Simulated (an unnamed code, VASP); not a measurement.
**One calculation of SrSi4, two programs**

```xyz
5
Lattice="2.3972 -5.7198 0.0000 2.3972 5.7198 0.0000 0.0000 0.0000 3.9699" Properties=species:S:1:pos:R:3 pbc="T T T"
Sr    2.3972    0.0000    0.0000
Si    2.3972    4.5649    1.9849
Si    2.3972   -4.5649    1.9849
Si    2.3972    3.2475    0.0000
Si    2.3972   -3.2475    0.0000
```

Alike in both runs: functional PBE; k mesh 6 × 6 × 6; occupations gaussian, width 0.1 eV; no spin polarisation.

The unnamed code relaxed the structure, and its values are those at the end. VASP's run is a single point on that final structure, the one shown.

|  | VASP | unnamed code |
| --- | --- | --- |
| version | VASP 6.6.1 | unnamed code |
| potentials or method | VASP PAW PBE potentials, release 64 (Sr_sv, Si) | scalar-relativistic, plane waves, PAW |
| plane-wave cutoff (eV) | 520 | 420 |
| valence electrons in the cell | 26 | 26 |

The unnamed code gave:

```
gap on the k mesh at the Fermi level (eV) : none
pressure (GPa)                            : -0.1
rms of the force components (eV/Å)        : 0.011
```

Problem. What did VASP give for the same quantities?

Solution. gap on the k mesh at the Fermi level (eV): none; pressure (GPa): 0.0; rms of the force components (eV/Å): 0.014.

A gap of «none» marks a metal or a gap that the smearing closes.

Time and hardware:

|  | unnamed code | VASP |
| --- | --- | --- |
| wall time | 125 s | not given |
| run on | 1 thread | 1 core |
| processor | Intel Xeon Platinum 8259CL (Skylake/Cascade Lake) | virtual AMD Turin |
| launch command | `dft run input.yaml --threads 1 --pin off --max-ram 2560MiB --backend cpu --events-out ev --progress --plain --runs-dir out` | `mpirun -np 1 vasp_std > vasp.out` |

Each run was timed once on a shared host, so it is rough. The unnamed code's time covers its whole relaxation, of 15 steps. The unnamed code was a development build.
